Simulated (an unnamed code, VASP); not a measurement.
**Ba2TeSe in VASP and in the unnamed code**

```
CELL_PARAMETERS angstrom
2.44590 1.41214 8.01910
-2.44590 1.41214 8.01910
0.00000 -2.82428 8.01910
ATOMIC_POSITIONS crystal
Se 0.00000 0.00000 0.00000
Te 0.50000 0.50000 0.50000
Ba 0.25480 0.25480 0.25480
Ba 0.74520 0.74520 0.74520
```

Alike in both runs: task single point; functional PBE; k mesh 6 × 6 × 6; no spin polarisation.

|  | VASP | unnamed code |
| --- | --- | --- |
| version | VASP 6.6.1 | unnamed code |
| potentials or method | VASP PAW PBE potentials, release 64 (Se, Te, Ba_sv) | plane waves, PAW |
| plane-wave cutoff (eV) | 520 | 420 |
| occupations | gaussian, width 0.01 eV | fixed |
| valence electrons in the cell | 32 | 52 |

|  | VASP | unnamed code | unnamed code less VASP |
| --- | --- | --- | --- |
| gap on the k mesh at the Fermi level (eV) | 1.69 | 1.76 | +0.073 |
| pressure (GPa) | -0.6 | -0.9 | -0.33 |
| rms of the force components (eV/Å) | 0.007 | 0.006 | -0.0007 |

Atom by atom the forces differ by 0.001 eV/Å (rms over components). VASP's potentials hold 32 valence electrons a cell and the unnamed code's 52, so a difference there can come from the potentials and not from the codes.

Spin-orbit coupling is off throughout.

How long it took:

- unnamed code: 5.5 s of wall time on 2 threads of an Arm Neoverse V1, started by `dft run input.yaml --threads 2 --pin off --max-ram 2764MiB --backend cpu --events-out ev --progress --plain --runs-dir out`.

Each time is that of a single run on a host shared with other jobs, which can slow it. A time includes anything else that the run computed. The unnamed code was a development build.
